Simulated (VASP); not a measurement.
A run of VASP 6.6.1 is set up as follows.

Contents of INCAR:

```
SYSTEM = TaN
ALGO = Normal ; EDIFF = 1E-6
ENCUT = 700 ; GGA = PE
GGA_COMPAT = .False. ; ISIF = 2
ISMEAR = 0 ; ISPIN = 2
LASPH = .True. ; LCHARG = .False.
LMAXMIX = 4 ; LORBIT = 11
LREAL = .False. ; LWAVE = .False.
MAGMOM = 0.05 0.05 0 0 ; NBANDS = 30
NELM = 200 ; PREC = Accurate
SIGMA = 0.05
```

KPOINTS

```
k-points
0
Gamma
  12 12 8
  0 0 0
```

POSCAR

```
TaN
1.0
    2.7673888859      0.0000000000      0.0000000000
   -1.3836944430      2.3966290774      0.0000000000
    0.0000000000      0.0000000000      6.0004933302
Ta N
2 2
Direct
    0.3333333333      0.6666666667      0.0387624884
    0.6666666667      0.3333333333      0.5387624884
    0.3333333333      0.6666666667      0.3462375116
    0.6666666667      0.3333333333      0.8462375116
```

Potentials or basis: VASP PAW PBE potentials, release 64 (Ta_sv_GW, N).

The run is started by

```sh
$ cat potpaw_PBE.64/Ta_sv_GW/POTCAR potpaw_PBE.64/N/POTCAR > POTCAR
$ mpirun -np 1 vasp_std > vasp.out
```

Question: Estimate the band gap on the k mesh.

Answer: 0.07 eV (least direct gap 0.21 eV).

Question: Estimate the pressure.

Answer: 111.0 GPa.

Question: What does it give for the net moment?

Answer: 0.00 μB per cell.

Question: What does it give for the largest force?

Answer: 0.005 eV/Å.

Stress tensor (GPa, compression positive):
```
110.50   0.00   0.00
  0.00 110.50   0.00
  0.00   0.00 111.95
```

Caveat: the cell stands under pressure; spin-orbit coupling is left out, which moves the levels of the heavy elements. A k mesh can miss the band edges.

Timing: the PBE single point behind this (4 atoms in its input) took 5.7 min (wall time) on one MPI rank of Intel Xeon Platinum 8259CL (Skylake/Cascade Lake). The host was shared, so the time is rough.
